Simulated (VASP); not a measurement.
# C in VASP: a series of runs

C is run at these levels: r2SCAN; tasks: single point.

All numbers are computed with VASP 6.6.1; they aren't measurements. Logs are shortened: lines on timing, memory, paths and dates and some standing lists are left out, and cuts for length are marked.

### Step 1. The cell of the first run

The cell holds a slab with vacuum, 4 atoms: a = 2.456 Å, b = 2.456 Å, c = 24.134 Å, α = 90.00°, β = 90.00°, γ = 120.00°.

### Step 2. Single point, r2SCAN

The input, POSCAR:

```
C
1.0
    2.4562280000      0.0000000000      0.0000000000
   -1.2281140000      2.1271550000      0.0000000000
    0.0000000000      0.0000000000     24.1339600000
C
4
Direct
    0.0000000000      0.0000000000      0.5704690000
    0.0000000000      0.0000000000      0.4295310000
    0.3333333333      0.6666666667      0.4295250000
    0.6666666667      0.3333333333      0.5704750000
```

The input, INCAR.step1:

```
PREC = Accurate ; ENCUT = 660
ISMEAR = 1 ; SIGMA = 0.1
LREAL = F ; LASPH = T
NELM = 120 ; NBANDS = 16
GGA = PE ; ALGO = Normal
EDIFF = 1E-5 ; LWAVE = T
LCHARG = F ; GGA_COMPAT = F
```

The input, INCAR.step2:

```
PREC = Accurate ; ENCUT = 660
EDIFF = 1E-6 ; ISMEAR = 1
SIGMA = 0.1 ; LREAL = F
LASPH = T ; NELM = 120
ALGO = Normal ; ISIF = 2
LWAVE = F ; LCHARG = F
METAGGA = R2SCAN ; LMIXTAU = T
NBANDS = 16 ; ISTART = 1
GGA_COMPAT = F
```

The input, KPOINTS:

```
Automatic mesh
0
Gamma
  11 11 1
```

Potentials or basis: VASP PAW PBE potentials, release 64 (C).

On the command line:

```
> cat potpaw_PBE.64/C/POTCAR > POTCAR
> cp INCAR.step1 INCAR
> mpirun -np 1 vasp_std > vasp.out
> cp INCAR.step2 INCAR
> mpirun -np 1 vasp_std > vasp.out
```

OUTCAR:

```text
PREC = Accurate
   ENCUT = 660
   EDIFF = 1E-6
   ISMEAR = 1
   LREAL = F
   LASPH = T
   NELM = 120
   ISIF = 2
   METAGGA = R2SCAN
   ISTART = 1

 ion  position               nearest neighbor table
   1  0.000  0.000  0.570-   4 1.42   4 1.42   4 1.42
   2  0.000  0.000  0.430-   3 1.42   3 1.42   3 1.42
   3  0.333  0.667  0.430-   2 1.42   2 1.42   2 1.42
   4  0.667  0.333  0.570-   1 1.42   1 1.42   1 1.42

  LATTYP: Found a hexagonal cell.
 ALAT       =     2.4562280000
 C/A-ratio  =     9.8256187943

  Lattice vectors:

 A1 = (   2.4562280000,   0.0000000000,   0.0000000000)
 A2 = (  -1.2281140000,   2.1271550000,   0.0000000000)
 A3 = (   0.0000000000,   0.0000000000,  24.1339600000)

Analysis of symmetry for initial positions (statically):
=====================================================================
 Subroutine PRICEL returns:
 Original cell was already a primitive cell.

 Routine SETGRP: Setting up the symmetry group for a
 hexagonal supercell.

 Subroutine GETGRP returns: Found 12 space group operations
 (whereof 12 operations were pure point group operations)
 out of a pool of 24 trial point group operations.

The static configuration has the point symmetry D_3d.

Analysis of symmetry for dynamics (positions and initial velocities):
=====================================================================
 Subroutine PRICEL returns:
 Original cell was already a primitive cell.

 Routine SETGRP: Setting up the symmetry group for a
 hexagonal supercell.

 Subroutine GETGRP returns: Found 12 space group operations
 (whereof 12 operations were pure point group operations)
 out of a pool of 24 trial point group operations.

The dynamic configuration has the point symmetry D_3d.

 Subroutine INISYM returns: Found 12 space group operations
 (whereof 12 operations are pure point group operations),
 and found     1 'primitive' translations

----------------------------------------------------------------------------------------

                                     Primitive cell

  volume of cell :     126.0946

  direct lattice vectors                    reciprocal lattice vectors
     2.456228000  0.000000000  0.000000000     0.407128328  0.235055743  0.000000000
    -1.228114000  2.127155000  0.000000000     0.000000000  0.470111487  0.000000000
     0.000000000  0.000000000 24.133960000     0.000000000  0.000000000  0.041435388

  length of vectors
     2.456228000  2.456227268 24.133960000     0.470111347  0.470111487  0.041435388

  position of ions in fractional coordinates (direct lattice)
     0.000000000  0.000000000  0.570469000
     0.000000000  0.000000000  0.429531000
     0.333333333  0.666666667  0.429525000
     0.666666667  0.333333333  0.570475000

  ion indices of the primitive-cell ions
   primitive index   ion index
                 1           1
                 2           2
                 3           3
                 4           4

----------------------------------------------------------------------------------------

 KPOINTS: Automatic mesh

Automatic generation of k-mesh.
 Grid dimensions read from file:
 generate k-points for:   11   11    1

 Generating k-lattice:

  Cartesian coordinates                     Fractional coordinates (reciprocal lattice)
     0.037011666  0.021368704  0.000000000     0.090909091  0.000000000  0.000000000
     0.000000000  0.042737408  0.000000000     0.000000000  0.090909091  0.000000000
     0.000000000  0.000000000  0.041435388     0.000000000  0.000000000  1.000000000

  Length of vectors
     0.042737395  0.042737408  0.041435388

  Shift w.r.t. Gamma in fractional coordinates (k-lattice)
     0.000000000  0.000000000  0.000000000

 Subroutine IBZKPT returns following result:
 ===========================================

 Found     16 irreducible k-points:

 Following reciprocal coordinates:
            Coordinates               Weight
  0.000000  0.000000  0.000000      1.000000
  0.090909  0.000000  0.000000      6.000000
  0.181818  0.000000  0.000000      6.000000
  0.272727  0.000000  0.000000      6.000000
  0.363636  0.000000  0.000000      6.000000
  0.454545  0.000000  0.000000      6.000000
[... 8 lines left out ...]
  0.272727  0.272727  0.000000      6.000000
  0.363636  0.272727  0.000000      6.000000
   k-points           NKPTS =     16   k-points in BZ     NKDIM =     16   number of bands    NBANDS=     16
   number of dos      NEDOS =    301   number of ions     NIONS =      4
   total plane-waves  NPLWV = 120960
   dimension x,y,z NGX =    24 NGY =   24 NGZ =  210
   dimension x,y,z NGXF=    48 NGYF=   48 NGZF=  420
   ions per type =               4
   NGX,Y,Z   is equivalent  to a cutoff of  16.24, 16.24, 14.47 a.u.
   NGXF,Y,Z  is equivalent  to a cutoff of  32.49, 32.49, 28.93 a.u.
 SYSTEM =  unknown system
   PREC   = accura    normal or accurate (medium, high low for compatibility)
   ISTART =      1    job   : 0-new  1-cont  2-samecut
   ICHARG =      0    charge: 1-file 2-atom 10-const
   ISPIN  =      1    spin polarized calculation?
   LNONCOLLINEAR =      F non collinear calculations
   LSORBIT =      F    spin-orbit coupling
   LASPH  =      T    aspherical Exc in radial PAW
   ENCUT  =  660.0 eV  48.51 Ry    6.96 a.u.   5.15  5.15 50.55*2*pi/ulx,y,z
   NELM   =    120;   NELMIN=  2; NELMDL=  0     # of ELM steps
   EDIFF  = 0.1E-05   stopping-criterion for ELM
   LREAL  =      F    real-space projection
   EDIFFG = 0.1E-04   stopping-criterion for IOM
   NSW    =      0    number of steps for IOM
   IBRION =     -1    ionic relax: 0-MD 1-quasi-New 2-CG
   NFREE  =      0    steps in history (QN), initial steepest desc. (CG)
   ISIF   =      2    stress and relaxation
   ISYM   =      2    0-nonsym 1-usesym 2-fastsym
   POTIM  = 0.5000    time-step for ionic-motion
   TEBEG  =    0.0;   TEEND  =   0.0 temperature during run
   PSTRESS=    0.0 pullay stress
   NELECT =      16.0000    total number of electrons
   NUPDOWN=      -1.0000    fix difference up-down
   EMIN   =  10.00;   EMAX   =-10.00  energy-range for DOS
   EFERMI =   0.00;   METHOD = LEGACY
   ISMEAR =     1;   SIGMA  =   0.10  broadening in eV -4-tet -1-fermi 0-gaus
   EFERMI_NEDOS =   21; number of points for ismear=-14 and -15
   IALGO  =     38    algorithm
   IMIX   =      4    mixing-type and parameters
     AMIX     =   0.40;   BMIX     =  1.00
     AMIX_MAG =   1.60;   BMIX_MAG =  1.00
  volume/ion in A,a.u.               =      31.52       212.73
  Fermi-wavevector in a.u.,A,eV,Ry     =   0.822652  1.554586  9.207823  0.676756
  Thomas-Fermi vector in A             =   1.934024
   LORBIT       =      0    0 simple, 1 ext, 2 COOP (PROOUT), +10 PAW based schemes
   METAGGA = R2SCAN    functional components
   LHFCALC =     F    Hartree Fock is set to
   AEXX    =    0.0000 exact exchange contribution
   IVDW    =     0    specifies the selected vdW correction
   LEPSILON=     F    determine dielectric tensor
   LRPA    =     F    only Hartree local field effects (RPA)
 non-spin polarized calculation
 Methfessel and Paxton  Order N= 1 SIGMA  =   0.10
  energy-cutoff  :      660.00
  volume of cell :      126.09
 maximum number of plane-waves:      4883
 NGX is ok and might be reduce to    24

 number of electron      15.9999999 magnetization

 Free energy of the ion-electron system (eV)
  ---------------------------------------------------
  ext. energy  EPLUGINS =         0.00000000
  ---------------------------------------------------
  free energy    TOTEN  =       -39.74694105 eV

  energy without entropy =      -39.74722855  energy(sigma->0) =      -39.74703688

 E-fermi :  -2.3972     XC(G=0):  -3.3505

 val. band max:       -2.4813734426   @ k =   0.3636   0.2727   0.0000
 cond. band min:      -1.0422043149   @ k =   0.3636   0.2727   0.0000
 fundamental gap:      1.4391691276
 Fermi energy:        -2.3971852411

 k-point     1 :       0.0000    0.0000    0.0000
  band No.  band energies     occupation
      1     -22.7081      2.00000
      2     -22.5748      2.00000
      3     -10.3780      2.00000
      4      -9.4469      2.00000
      5      -5.0160      2.00000
      6      -5.0160      2.00000
[... 8 lines left out ...]
     15       5.3114      0.00000
     16       6.9188      0.00000

 k-point     2 :       0.0909    0.0000    0.0000
  band No.  band energies     occupation
      1     -22.4997      2.00000
      2     -22.3679      2.00000
      3     -10.1274      2.00000
      4      -9.2028      2.00000
      5      -5.8509      2.00000
      6      -5.8345      2.00000
[... 8 lines left out ...]
     15       5.5676      0.00000
     16       6.9987      0.00000

 k-point     3 :       0.1818    0.0000    0.0000
  band No.  band energies     occupation
      1     -21.8774      2.00000
      2     -21.7503      2.00000
      3      -9.3827      2.00000
      4      -8.4792      2.00000
      5      -7.8860      2.00000
      6      -7.8540      2.00000
[... 8 lines left out ...]
     15       6.3639      0.00000
     16       6.9031      0.00000

 k-point     4 :       0.2727    0.0000    0.0000
  band No.  band energies     occupation
      1     -20.8507      2.00000
      2     -20.7312      2.00000
      3     -10.4016      2.00000
      4     -10.3525      2.00000
      5      -8.1706      2.00000
      6      -7.4136      2.00000
[... 8 lines left out ...]
     15       6.2280      0.00000
     16       6.5284      0.00000
[... 172 lines left out ...]
 k-point    14 :       0.3636    0.1818    0.0000
  band No.  band energies     occupation
      1     -17.1822      2.00000
      2     -17.0969      2.00000
      3     -14.8118      2.00000
      4     -14.7465      2.00000
      5     -10.8078      2.00000
      6     -10.7643      2.00000
[... 8 lines left out ...]
     15      10.2323      0.00000
     16      10.4440      0.00000

 k-point    15 :       0.2727    0.2727    0.0000
  band No.  band energies     occupation
      1     -17.3363      2.00000
      2     -17.2453      2.00000
      3     -13.7890      2.00000
      4     -13.7521      2.00000
      5     -11.9471      2.00000
      6     -11.9214      2.00000
[... 8 lines left out ...]
     15      10.4233      0.00000
     16      11.2004      0.00000

 k-point    16 :       0.3636    0.2727    0.0000
  band No.  band energies     occupation
      1     -15.9251      2.00000
      2     -15.8798      2.00000
      3     -15.0428      2.00000
      4     -15.0356      2.00000
      5     -12.5190      2.00000
      6     -12.4810      2.00000
[... 8 lines left out ...]
     15      11.4780      0.00000
     16      12.0462      0.00000

------------------------ aborting loop because EDIFF is reached ----------------------------------------

  FORCE on cell =-STRESS in cart. coord.  units (eV):
  Direction    XX          YY          ZZ          XY          YZ          ZX
  --------------------------------------------------------------------------------------
  -------------------------------------------------------------------------------------
  Total        0.0123915      0.0123915     -0.0069517      0.0000000      0.0000000      0.0000000
  in kB        0.1574489      0.1574487     -0.0883289      0.0000000      0.0000000      0.0000000
  external PRESSURE =       0.0755229 kB  Pullay stress =       0.0000000 kB

 VOLUME and BASIS-vectors are now :
 -----------------------------------------------------------------------------
  energy-cutoff  :      660.00
  volume of cell :      126.09
      direct lattice vectors                 reciprocal lattice vectors
     2.456228000  0.000000000  0.000000000     0.407128328  0.235055743  0.000000000
    -1.228114000  2.127155000  0.000000000     0.000000000  0.470111487  0.000000000
     0.000000000  0.000000000 24.133960000     0.000000000  0.000000000  0.041435388

 POSITION                                       TOTAL-FORCE (eV/Angst)
 -----------------------------------------------------------------------------------
      0.00000      0.00000     13.76768         0.000000      0.000000      0.016285
      0.00000      0.00000     10.36628        -0.000000      0.000000     -0.016285
     -0.00000      1.41810     10.36614        -0.000000      0.000000     -0.014595
      1.22811      0.70905     13.76782         0.000000     -0.000000      0.014595
 -----------------------------------------------------------------------------------
    total drift:                                0.000000     -0.000000     -0.000000

  FREE ENERGIE OF THE ION-ELECTRON SYSTEM (eV)
  ---------------------------------------------------
  free  energy   TOTEN  =       -39.7469410496 eV

  energy  without entropy=      -39.7472285505  energy(sigma->0) =      -39.74703688
```

It took 6 min on 1 thread of Intel Xeon 8481C, shared host; peak memory 0.38 GiB.

Results:

- Free energy: -39.7469 eV
- Largest force: 0.016 eV/Å

Forces in eV/Å, atoms in the order of the input:
```
C    0.000  0.000  0.016
C    0.000  0.000 -0.016
C    0.000  0.000 -0.015
C    0.000  0.000  0.015
```

Caveat: there is no dipole correction, which matters where the two faces differ; the PAW data sets were made with another functional, which shifts forces and pressure a little.

### Step 3. Single point, r2SCAN

This run uses another cell than the first one.

The input, POSCAR:

```
C
1.0
    2.4230316604      0.0000000000      0.0000000000
   -1.2115158302      2.0984061380      0.0000000000
    0.0000000000      0.0000000000     23.8077854214
C
4
Direct
    0.0000000000      0.0000000000      0.5704690000
    0.0000000000      0.0000000000      0.4295310000
    0.3333333333      0.6666666667      0.4295250000
    0.6666666667      0.3333333333      0.5704750000
```

The input, INCAR.step1:

```
SYSTEM = C
ALGO = Normal
EDIFF = 1E-5
ENCUT = 660
GGA = PE
GGA_COMPAT = .FALSE.
ISMEAR = 1
LASPH = .TRUE.
LCHARG = .FALSE.
LREAL = .FALSE.
LWAVE = .TRUE.
NBANDS = 16
NELM = 120
PREC = Accurate
SIGMA = 0.1
```

The input, INCAR.step2:

```
SYSTEM = C
ALGO = Normal
EDIFF = 1E-6
ENCUT = 660
GGA_COMPAT = .FALSE.
ISIF = 2
ISMEAR = 1
ISTART = 1
LASPH = .TRUE.
LCHARG = .FALSE.
LMIXTAU = .TRUE.
LREAL = .FALSE.
LWAVE = .FALSE.
METAGGA = R2SCAN
NBANDS = 16
NELM = 120
PREC = Accurate
SIGMA = 0.1
```

The input, KPOINTS:

```
k-points
0
G
  11 11 1
  0 0 0
```

Potentials or basis: VASP PAW PBE potentials, release 64 (C).

On the command line:

```
> cat potpaw_PBE.64/C/POTCAR > POTCAR
> cp INCAR.step1 INCAR
> mpirun -np 1 vasp_std > vasp.out
> cp INCAR.step2 INCAR
> mpirun -np 1 vasp_std > vasp.out
```

It took 5.2 min on 1 thread of Intel Xeon (Emerald Rapids), shared host; peak memory 0.3 GiB.

It converged, with:

* Free energy: -39.6877 eV
* Largest force: 0.022 eV/Å

Forces on the atoms (eV/Å):
```
C    0.000  0.000  0.022
C    0.000  0.000 -0.022
C    0.000  0.000 -0.021
C    0.000  0.000  0.021
```

Caveat: there is no dipole correction, which matters where the two faces differ; the PAW data sets were made with another functional, which shifts forces and pressure a little.
